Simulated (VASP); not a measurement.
# WSO in VASP: notebook

The runs below take WSO through single point, with PBE.

All numbers are computed with VASP 6.6.1; they aren't measurements. Logs are shortened: lines on timing, memory, paths and dates and some standing lists are left out, and cuts for length are marked.

## Step 1: The cell of the first run

The cell holds a slab with vacuum, 3 atoms: a = 3.022 Å, b = 3.022 Å, c = 30.212 Å, α = 90.00°, β = 90.00°, γ = 120.00°.

## Step 2: Single point, PBE (strain +1.0%)

INCAR reads:

```
PREC = Accurate ; ENCUT = 1000
EDIFF = 1E-6 ; ISMEAR = -1
SIGMA = 0.02 ; LREAL = F
LASPH = T ; NELM = 120
ALGO = Normal ; ISIF = 2
LWAVE = F ; LCHARG = F
LDIPOL = T ; IDIPOL = 3
DIPOL = 0.5 0.5 0.298 ; GGA = PE
NBANDS = 20 ; GGA_COMPAT = F
NELMDL = -8
```

KPOINTS reads:

```
regular mesh
0
Gamma
  12 12 1
```

POSCAR reads:

```
WSO
1.0
    3.0219892046      0.0000000000      0.0000000000
   -1.5109946023      2.6171194212      0.0000000000
    0.0000000000      0.0000000000     30.2124244000
W O S
1 1 1
Direct
    0.3333333333      0.6666666667      0.3030679408
    0.6666666667      0.3333333333      0.3409572312
    0.6666666667      0.3333333333      0.2496469029
```

Potentials or basis: VASP PAW PBE potentials, release 64 (W_sv, O_h, S).

Run with:

```sh
cat potpaw_PBE.64/W_sv/POTCAR potpaw_PBE.64/O_h/POTCAR potpaw_PBE.64/S/POTCAR > POTCAR
mpirun -np 1 vasp_std > vasp.out
```

OUTCAR:

```text
PREC = Accurate
   ENCUT = 1000
   EDIFF = 1E-6
   ISMEAR = -1
   LREAL = F
   LASPH = T
   NELM = 120
   ISIF = 2
   GGA = PE
   NELMDL = -8

 ion  position               nearest neighbor table
   1  0.333  0.667  0.303-   2 2.09   2 2.09   2 2.09   3 2.38   3 2.38   3 2.38
   2  0.667  0.333  0.341-   1 2.09   1 2.09   1 2.09
   3  0.667  0.333  0.250-   1 2.38   1 2.38   1 2.38

  LATTYP: Found a hexagonal cell.
 ALAT       =     3.0219892046
 C/A-ratio  =     9.9975288972

  Lattice vectors:

 A1 = (   3.0219892046,   0.0000000000,   0.0000000000)
 A2 = (  -1.5109946023,   2.6171194212,   0.0000000000)
 A3 = (   0.0000000000,   0.0000000000,  30.2124244000)

Analysis of symmetry for initial positions (statically):
=====================================================================
 Subroutine PRICEL returns:
 Original cell was already a primitive cell.

 Routine SETGRP: Setting up the symmetry group for a
 hexagonal supercell.

 Subroutine GETGRP returns: Found  6 space group operations
 (whereof  6 operations were pure point group operations)
 out of a pool of 24 trial point group operations.

The static configuration has the point symmetry C_3v.

Analysis of symmetry for dynamics (positions and initial velocities):
=====================================================================
 Subroutine PRICEL returns:
 Original cell was already a primitive cell.

 Routine SETGRP: Setting up the symmetry group for a
 hexagonal supercell.

 Subroutine GETGRP returns: Found  6 space group operations
 (whereof  6 operations were pure point group operations)
 out of a pool of 24 trial point group operations.

The dynamic configuration has the point symmetry C_3v.

 Subroutine INISYM returns: Found  6 space group operations
 (whereof  6 operations are pure point group operations),
 and found     1 'primitive' translations

----------------------------------------------------------------------------------------

                                     Primitive cell

  volume of cell :     238.9472

  direct lattice vectors                    reciprocal lattice vectors
     3.021989205  0.000000000  0.000000000     0.330907866  0.191049746  0.000000000
    -1.510994602  2.617119421  0.000000000     0.000000000  0.382099491  0.000000000
     0.000000000  0.000000000 30.212424400     0.000000000  0.000000000  0.033098966

  length of vectors
     3.021989205  3.021989205 30.212424400     0.382099491  0.382099491  0.033098966

  position of ions in fractional coordinates (direct lattice)
     0.333333333  0.666666667  0.303067941
     0.666666667  0.333333333  0.340957231
     0.666666667  0.333333333  0.249646903

  ion indices of the primitive-cell ions
   primitive index   ion index
                 1           1
                 2           2
                 3           3

----------------------------------------------------------------------------------------

 KPOINTS: regular mesh

Automatic generation of k-mesh.
 Grid dimensions read from file:
 generate k-points for:   12   12    1

 Generating k-lattice:

  Cartesian coordinates                     Fractional coordinates (reciprocal lattice)
     0.027575656  0.015920812  0.000000000     0.083333333 -0.000000000  0.000000000
     0.000000000  0.031841624  0.000000000     0.000000000  0.083333333  0.000000000
     0.000000000  0.000000000  0.033098966     0.000000000  0.000000000  1.000000000

  Length of vectors
     0.031841624  0.031841624  0.033098966

  Shift w.r.t. Gamma in fractional coordinates (k-lattice)
     0.000000000  0.000000000  0.000000000

 Subroutine IBZKPT returns following result:
 ===========================================

 Found     19 irreducible k-points:

 Following reciprocal coordinates:
            Coordinates               Weight
  0.000000  0.000000  0.000000      1.000000
  0.083333 -0.000000  0.000000      6.000000
  0.166667  0.000000  0.000000      6.000000
  0.250000  0.000000  0.000000      6.000000
  0.333333  0.000000  0.000000      6.000000
  0.416667 -0.000000  0.000000      6.000000
[... 11 lines left out ...]
  0.333333  0.250000  0.000000     12.000000
  0.333333  0.333333  0.000000      2.000000
   k-points           NKPTS =     19   k-points in BZ     NKDIM =     19   number of bands    NBANDS=     20
   number of dos      NEDOS =    301   number of ions     NIONS =      3
   total plane-waves  NPLWV = 327680
   dimension x,y,z NGX =    32 NGY =   32 NGZ =  320
   dimension x,y,z NGXF=    64 NGYF=   64 NGZF=  640
   ions per type =               1   1   1
   NGX,Y,Z   is equivalent  to a cutoff of  17.60, 17.60, 17.61 a.u.
   NGXF,Y,Z  is equivalent  to a cutoff of  35.21, 35.21, 35.22 a.u.
 SYSTEM =  unknown system
   PREC   = accura    normal or accurate (medium, high low for compatibility)
   ISTART =      0    job   : 0-new  1-cont  2-samecut
   ICHARG =      2    charge: 1-file 2-atom 10-const
   ISPIN  =      1    spin polarized calculation?
   LNONCOLLINEAR =      F non collinear calculations
   LSORBIT =      F    spin-orbit coupling
   LASPH  =      T    aspherical Exc in radial PAW
   ENCUT  = 1000.0 eV  73.50 Ry    8.57 a.u.   7.79  7.79 77.90*2*pi/ulx,y,z
   NELM   =    120;   NELMIN=  2; NELMDL= -8     # of ELM steps
   EDIFF  = 0.1E-05   stopping-criterion for ELM
   LREAL  =      F    real-space projection
[... 7 lines left out ...]
   TEBEG  =    0.0;   TEEND  =   0.0 temperature during run
   PSTRESS=    0.0 pullay stress
   NELECT =      26.0000    total number of electrons
   NUPDOWN=      -1.0000    fix difference up-down
   EMIN   =  10.00;   EMAX   =-10.00  energy-range for DOS
   EFERMI =   0.00;   METHOD = LEGACY
   ISMEAR =    -1;   SIGMA  =   0.02  broadening in eV -4-tet -1-fermi 0-gaus
   EFERMI_NEDOS =   21; number of points for ismear=-14 and -15
   IALGO  =     38    algorithm
   IMIX   =      4    mixing-type and parameters
     AMIX     =   0.40;   BMIX     =  1.00
     AMIX_MAG =   1.60;   BMIX_MAG =  1.00
  volume/ion in A,a.u.               =      79.65       537.50
  Fermi-wavevector in a.u.,A,eV,Ry     =   0.781565  1.476944  8.311042  0.610844
  Thomas-Fermi vector in A             =   1.885109
   LORBIT       =      0    0 simple, 1 ext, 2 COOP (PROOUT), +10 PAW based schemes
   GGA     = PE    functional components
   LHFCALC =     F    Hartree Fock is set to
   AEXX    =    0.0000 exact exchange contribution
   IVDW    =     0    specifies the selected vdW correction
   LEPSILON=     F    determine dielectric tensor
   LRPA    =     F    only Hartree local field effects (RPA)
 non-spin polarized calculation
  energy-cutoff  :     1000.00
  volume of cell :      238.95
 maximum number of plane-waves:     17220
 NGX is ok and might be reduce to    32
   NGX = 15   NGY = 15   NGZ =155

 dipolmoment           0.000000      0.000000     -0.000012 electrons x Angstroem

 number of electron      26.0000000 magnetization

 dipolmoment           0.000000      0.000000      0.066676 electrons x Angstroem

 Free energy of the ion-electron system (eV)
  ---------------------------------------------------
  ext. energy  EPLUGINS =         0.00000000
  ---------------------------------------------------
  free energy    TOTEN  =       -25.85907568 eV

  energy without entropy =      -25.85907568  energy(sigma->0) =      -25.85907568

 E-fermi :  -2.5450     XC(G=0):  -2.4105

 val. band max:       -3.1154657481   @ k =   0.0000   0.0000   0.0000
 cond. band min:      -1.7894327955   @ k =   0.3333   0.3333   0.0000
 fundamental gap:      1.3260329525
 Fermi energy:        -2.5449870350

 k-point     1 :       0.0000    0.0000    0.0000
  band No.  band energies     occupation
      1     -78.1831      2.00000
      2     -42.4692      2.00000
      3     -42.1413      2.00000
      4     -42.1413      2.00000
      5     -22.7628      2.00000
      6     -18.2738      2.00000
[... 12 lines left out ...]
     19       1.2891      0.00000
     20       1.8244      0.00000

 k-point     2 :       0.0833   -0.0000    0.0000
  band No.  band energies     occupation
      1     -78.1808      2.00000
      2     -42.4616      2.00000
      3     -42.1819      2.00000
      4     -42.1502      2.00000
      5     -22.7121      2.00000
      6     -18.1999      2.00000
[... 12 lines left out ...]
     19       1.5096      0.00000
     20       1.9869      0.00000

 k-point     3 :       0.1667    0.0000    0.0000
  band No.  band energies     occupation
      1     -78.1744      2.00000
      2     -42.4412      2.00000
      3     -42.2912      2.00000
      4     -42.1745      2.00000
      5     -22.5829      2.00000
      6     -17.9773      2.00000
[... 12 lines left out ...]
     19       2.1967      0.00000
     20       2.5007      0.00000

 k-point     4 :       0.2500    0.0000    0.0000
  band No.  band energies     occupation
      1     -78.1657      2.00000
      2     -42.4422      2.00000
      3     -42.4083      2.00000
      4     -42.2074      2.00000
      5     -22.4288      2.00000
      6     -17.6156      2.00000
[... 12 lines left out ...]
     19       3.0600      0.00000
     20       3.3680      0.00000

 k-point     5 :       0.3333    0.0000    0.0000
  band No.  band energies     occupation
      1     -78.1570      2.00000
      2     -42.5824      2.00000
      3     -42.3827      2.00000
      4     -42.2402      2.00000
      5     -22.3002      2.00000
      6     -17.1666      2.00000
[... 12 lines left out ...]
     19       3.9603      0.00000
     20       4.2175      0.00000
[... 238 lines left out ...]
      6     -16.4364      2.00000
[... 12 lines left out ...]
     19       5.9182      0.00000
     20       6.1629      0.00000

 k-point    17 :       0.2500    0.2500    0.0000
  band No.  band energies     occupation
      1     -78.1482      2.00000
      2     -42.6171      2.00000
      3     -42.3843      2.00000
      4     -42.3540      2.00000
      5     -22.1779      2.00000
      6     -16.5969      2.00000
[... 12 lines left out ...]
     19       5.0208      0.00000
     20       5.7972      0.00000

 k-point    18 :       0.3333    0.2500    0.0000
  band No.  band energies     occupation
      1     -78.1450      2.00000
      2     -42.6246      2.00000
      3     -42.4413      2.00000
      4     -42.3437      2.00000
      5     -22.1387      2.00000
      6     -16.3462      2.00000
[... 12 lines left out ...]
     19       6.3235      0.00000
     20       6.4239      0.00000

 k-point    19 :       0.3333    0.3333    0.0000
  band No.  band energies     occupation
      1     -78.1439      2.00000
      2     -42.5851      2.00000
      3     -42.5052      2.00000
      4     -42.3399      2.00000
      5     -22.1225      2.00000
      6     -16.2492      2.00000
[... 12 lines left out ...]
     19       6.3000      0.00000
     20       7.5947      0.00000

------------------------ aborting loop because EDIFF is reached ----------------------------------------

 vacuum level on the upper side and lower side of the slab       (xc-potential included)         0.746        -0.760

  FORCE on cell =-STRESS in cart. coord.  units (eV):
  Direction    XX          YY          ZZ          XY          YZ          ZX
  --------------------------------------------------------------------------------------
  -------------------------------------------------------------------------------------
  Total       -0.1040208     -0.1040208      1.1379100     -0.0000000      0.0000000     -0.0000000
  in kB       -0.6974749     -0.6974749      7.6298583     -0.0000000      0.0000000     -0.0000000
  external PRESSURE =       2.0783028 kB  Pullay stress =       0.0000000 kB

 VOLUME and BASIS-vectors are now :
 -----------------------------------------------------------------------------
  energy-cutoff  :     1000.00
  volume of cell :      238.95
      direct lattice vectors                 reciprocal lattice vectors
     3.021989205  0.000000000  0.000000000     0.330907866  0.191049746  0.000000000
    -1.510994602  2.617119421  0.000000000     0.000000000  0.382099491  0.000000000
     0.000000000  0.000000000 30.212424400     0.000000000  0.000000000  0.033098966

 POSITION                                       TOTAL-FORCE (eV/Angst)
 -----------------------------------------------------------------------------------
     -0.00000      1.74475      9.15642         0.000000     -0.000000     -0.137500
      1.51099      0.87237     10.30114        -0.000000      0.000000      0.494763
      1.51099      0.87237      7.54244         0.000000     -0.000000     -0.357263
 -----------------------------------------------------------------------------------
    total drift:                               -0.000001      0.000000      0.000853

  FREE ENERGIE OF THE ION-ELECTRON SYSTEM (eV)
  ---------------------------------------------------
  free  energy   TOTEN  =       -25.8590756767 eV

  energy  without entropy=      -25.8590756767  energy(sigma->0) =      -25.85907568

 vacuum level on the upper side and lower side of the slab         3.104         1.579
```

Wall time 9.6 min (1 thread of Intel Xeon Platinum 8375C at 2.90GHz (Ice Lake), shared host); peak memory 0.82 GiB.

Results:

* Free energy: -25.8591 eV
* Largest force: 0.495 eV/Å
* Band gap on the k mesh: 1.33 eV (least direct gap 2.24 eV)

Forces on the atoms (eV/Å):
```
W    0.000  0.000 -0.138
O    0.000  0.000  0.495
S    0.000  0.000 -0.357
```

Levels at points of the mesh, in eV from the valence-band top:
```
           k point  band 10  band 11  band 12  band 13  band 14  band 15  band 16  band 17
(0.00, 0.00, 0.00)    -3.53    -2.46    -2.46     0.00     2.24     2.24     2.73     2.73
(0.50, 0.00, 0.00)    -5.31    -3.07    -2.56    -1.44     2.40     2.77     3.40     4.51
```

Caveat: the cell differs from its parent crystal (strain +1.0%); spin-orbit coupling is left out, which moves the levels of the heavy elements.

[end of part 1 of 2]
